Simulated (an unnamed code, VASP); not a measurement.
## One calculation of RbRe3Ru2, two programs

```
CELL_PARAMETERS angstrom
3.29246 0.00000 0.00000
0.00000 3.29246 0.00000
0.00000 0.00000 11.03649
ATOMIC_POSITIONS crystal
Rb 0.50000 0.50000 0.50000
Re 0.00000 0.00000 0.76967
Re 0.00000 0.00000 0.00000
Re 0.00000 0.00000 0.23033
Ru 0.50000 0.50000 0.85790
Ru 0.50000 0.50000 0.14210
```

Alike in both runs: functional PBE; k mesh 12 × 12 × 4; occupations gaussian, width 0.1 eV; no spin polarisation.

The unnamed code relaxed the structure, and its values are those at the end. VASP's run is a single point on that final structure, the one shown.

```csv
,VASP,unnamed code
version,VASP 6.6.1,unnamed code
potentials or method,"VASP PAW PBE potentials, release 64 (Rb_sv, Re_sv_GW, Ru_sv)","scalar-relativistic, plane waves, PAW"
plane-wave cutoff (eV),560,420
valence electrons in the cell,86,86
```

|  | VASP | unnamed code | unnamed code less VASP |
| --- | --- | --- | --- |
| gap on the k mesh at the Fermi level (eV) | none | none | - |
| pressure (GPa) | -0.6 | 0.0 | +0.59 |

A gap of «none» marks a metal or a gap that the smearing closes.

Spin-orbit coupling is off throughout.

How long it took:

|  | unnamed code | VASP |
| --- | --- | --- |
| wall time | 5.2 min | not given |
| run on | 1 thread | 1 core |
| processor | AMD EPYC (Zen 3) | AMD EPYC 9R45 (Zen 5) |
| launch command | `dft run input.yaml --threads 1 --pin off --max-ram 2560MiB --backend cpu --events-out ev --progress --plain --runs-dir out` | `mpirun -np 1 vasp_std > vasp.out` |

Each time is that of a single run on a shared host, so it is rough. The unnamed code's time covers its whole relaxation, of 5 steps. The unnamed code was a development build. These times show the scale of the cost.
